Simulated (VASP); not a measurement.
Write the native input for VASP 6.6.1 that does the following.

```
Task                   : single point
Functional             : PBE
Potentials or basis    : VASP PAW PBE potentials, release 64 (La, S)
Cutoff                 : 520 eV
k mesh                 : 12 × 12 × 10
Occupations            : gaussian, width 0.1 eV
Spin                   : no spin polarisation
Dipole correction      : no
Further INCAR settings : ALGO = Fast; EDIFF = 1e-06; NBANDS = 22
```

The structure of LaS3 lies in POSCAR:

```
LaS3
1.0
    4.9535660874      0.0000000000      0.0000000000
   -2.4767830437      4.2899140710      0.0000000000
    0.0000000000      0.0000000000      5.1684250071
La S
1 3
Direct
    0.0000000000      0.0000000000      0.5000000000
    0.3333333333      0.6666666667      0.0000000000
    0.6666666667      0.3333333333      0.0000000000
    0.0000000000      0.0000000000      0.0000000000
```

The cell was generated, and may not be a known phase.

One way to write it, as run:

INCAR

```
SYSTEM = LaS3
ALGO = Fast
EDIFF = 1E-6
ENCUT = 520
GGA = PE
ISIF = 2
ISMEAR = 0
LASPH = .True.
LCHARG = .False.
LREAL = .False.
LWAVE = .False.
NBANDS = 22
NELM = 60
PREC = Accurate
SIGMA = 0.1
```

KPOINTS

```
k-points
0
Gamma
  12 12 10
  0 0 0
```

Potentials or basis: VASP PAW PBE potentials, release 64 (La, S).

Run with:

```console
$ cat potpaw_PBE.64/La/POTCAR potpaw_PBE.64/S/POTCAR > POTCAR
$ mpirun -np 1 vasp_std > vasp.out
```

Results of the run:

The pressure is -0.1 GPa. The band gap on the k mesh is zero (an odd number of electrons rules out a gap without spin polarisation).

Caveat: spin-orbit coupling is left out, which moves the levels of the heavy elements; an odd number of electrons without spin polarisation forces a metal; a magnetic or distorted state may lie lower.

Wall time 22 min on 1 thread of Oxide Virtual Turin-like Processor (shared host), peak memory 0.43 GiB.
